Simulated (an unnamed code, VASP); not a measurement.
Two plane-wave programs on Mn2RuSe4

```xyz
7
Lattice="2.8350 1.6368 4.6598 -2.8350 1.6368 4.6598 0.0000 -3.2736 4.6598" Properties=species:S:1:pos:R:3 pbc="T T T"
Mn    0.0000    0.0000   11.4487
Mn    0.0000    0.0000    2.5306
Ru    0.0000    0.0000    0.0000
Se    0.0000    0.0000    6.9897
Se    0.0000    1.6368    4.6598
Se   -1.4175   -0.8184    4.6598
Se    1.4175   -0.8184    4.6598
```

Alike in both runs: functional PBE; k mesh 2 × 2 × 2; occupations gaussian, width 0.15 eV; collinear spin.

The unnamed code relaxed the structure, and its values are those at the end. VASP's run is a single point on that final structure, the one shown.

|  | VASP | unnamed code |
| --- | --- | --- |
| version | VASP 6.6.1 | unnamed code |
| potentials or method | VASP PAW PBE potentials, release 64 (Mn_pv, Ru_pv, Se) | scalar-relativistic, plane waves, PAW |
| plane-wave cutoff (eV) | 520 | 420 |
| valence electrons in the cell | 64 | 110 |

```csv
,VASP,unnamed code,unnamed code less VASP
gap on the k mesh at the Fermi level (eV),none,none,-
pressure (GPa),0.0,0.0,-0.05
rms of the force components (eV/Å),0.004,0.003,-0.0010
net moment per atom (μB),1.29,1.29,0.000
size of the moment on the site where the two differ most (μB),4.08,3.99,-0.089
```

Site moments also hang on the region over which each program counts them. A gap of «none» marks a metal or a gap that the smearing closes. VASP's potentials hold 64 valence electrons a cell and the unnamed code's 110, so a difference there can come from the potentials and not from the codes.

The k mesh is coarse, so the values compare programs but aren't converged.

Time and hardware:

- unnamed code: 152 s of wall time on 1 thread of an Intel Xeon at 2.5 GHz (Skylake/Cascade Lake), started by `dft run input.yaml --threads 1 --pin off --max-ram 2560MiB --backend cpu --events-out ev --progress --plain --runs-dir out`.

Each run was timed once on a host shared with other jobs, which can slow it. The unnamed code's time covers its whole relaxation, of 8 steps. The unnamed code was a development build. These times show the scale of the cost.
